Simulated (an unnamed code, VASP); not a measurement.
La: VASP beside the unnamed code

Contents of INCAR:

```
SYSTEM = La
PREC = Accurate ; ENCUT = 520
EDIFF = 1E-8 ; ISMEAR = -1
SIGMA = 0.05 ; LREAL = .False.
LASPH = .True. ; NELM = 80
ALGO = Normal ; ISIF = 2
LWAVE = .False. ; LCHARG = .False.
LEFG = .True. ; NBANDS = 18
```

KPOINTS

```
Automatic mesh
0
Gamma
  11 11 6
  0 0 0
```

The input POSCAR:

```
La
1.0
    3.8250020917      0.0000000000      0.0000000000
   -1.9125010458      3.3125489809      0.0000000000
    0.0000000000      0.0000000000      6.0700000000
La
2
Direct
    0.3333333333      0.6666666667      0.2500000000
    0.6666666667      0.3333333333      0.7500000000
```

Input for the unnamed code:

```yaml
crystal:
  lattice:
    - [3.8250020917, 0.0, 0.0]
    - [-1.9125010458, 3.3125489809, 0.0]
    - [0.0, 0.0, 6.07]
  atoms:
    - { symbol: La, position: [0.3333333333, 0.6666666667, 0.25] }
    - { symbol: La, position: [0.6666666667, 0.3333333333, 0.75] }
kpoints:
  mp_grid: { grid: [11, 11, 6] }
scf:
  occupations: { method: fermi_dirac, width: 0.05 }
hamiltonian:
  xc: lda
  pseudopotentials: { kind: all_electron, datasets: crystal }
output:
  forces: true
  stress: true
  eigenvalues: true
  efg: { contact_densities: true }
```

Change from the starting cell: equal xx and yy strain of +2 %, crystal datasets.

Alike in both runs: task electric field gradients; functional LDA; k mesh 11 × 11 × 6; occupations fermi-dirac, width 0.05 eV; no spin polarisation.

|  | VASP | unnamed code |
| --- | --- | --- |
| version | VASP 6.6.1 | unnamed code |
| potentials or method | VASP PAW LDA potentials, release 64 (La), cutoff 520 eV | all-electron PAW with datasets made for the crystal, scalar-relativistic |

|  | VASP | unnamed code | unnamed code less VASP |
| --- | --- | --- | --- |
| pressure (GPa) | -3.8 | -3.7 | +0.08 |
| traceless stress, the component that is largest in VASP (GPa) | 0.15 | 0.16 | +0.012 |
| size of Vzz on the site where it differs most (V/Å²) | 23.5 | 21.8 | -1.74 |

LDA's correlation is that of Perdew and Zunger in VASP and of Perdew and Wang (1992) in the unnamed code. The unnamed code ran all-electron here, and VASP with PAW potentials.

Neither program's run includes spin-orbit coupling.

Run times:

|  | VASP | unnamed code |
| --- | --- | --- |
| wall time | not given | 10 s |
| run on | 1 core | 1 thread |
| processor | Intel Xeon Platinum 8488C (Sapphire Rapids) | Intel Xeon 6975P-C (Granite Rapids) |
| launch command | `mpirun -np 1 vasp_std > vasp.out` | `dft run input.yaml --threads 1 --pin off --max-ram 3072MiB --backend cpu --events-out ev --progress --plain --runs-dir out` |

Each time is that of a single run on a shared host, so it is rough. A run may also have computed things that aren't shown. The unnamed code was a development build.
